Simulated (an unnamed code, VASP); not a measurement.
Rb2Li in VASP and in the unnamed code

```xyz
3
Lattice="-2.4729 2.4729 4.0558 2.4729 -2.4729 4.0558 2.4729 2.4729 -4.0558" Properties=species:S:1:pos:R:3 pbc="T T T"
Rb    0.0000    0.0000    4.8102
Rb    0.0000    0.0000    3.3014
Li    0.0000    0.0000    0.0000
```

Alike in both runs: task single point; functional PBE; k mesh 6 × 6 × 6; occupations gaussian, width 0.1 eV; no spin polarisation.

```csv
,VASP,unnamed code
version,VASP 6.6.1,unnamed code
potentials or method,"VASP PAW PBE potentials, release 64 (Rb_sv, Li_sv)","scalar-relativistic, plane waves, PAW"
plane-wave cutoff (eV),1000,420
valence electrons in the cell,21,21
```

The unnamed code gave:

| Property | Result |
| --- | --- |
| gap on the k mesh at the Fermi level (eV) | none |
| rms of the force components (eV/Å) | 52.818 |

Which values does VASP return?

gap on the k mesh at the Fermi level (eV): none; rms of the force components (eV/Å): 55.590.

Atom by atom the forces differ by 2.772 eV/Å (rms over components). A gap of «none» marks a metal or a gap that the smearing closes.

Time and hardware:

- unnamed code: 3.1 s of wall time on 1 thread of an Intel Xeon 6975P-C (Granite Rapids), started by `dft run input.yaml --threads 1 --pin off --max-ram 2560MiB --backend cpu --events-out ev --progress --plain --runs-dir out`.

Each run was timed once on a shared host, so it is rough. A run may also have computed things that aren't shown. The unnamed code was a development build.
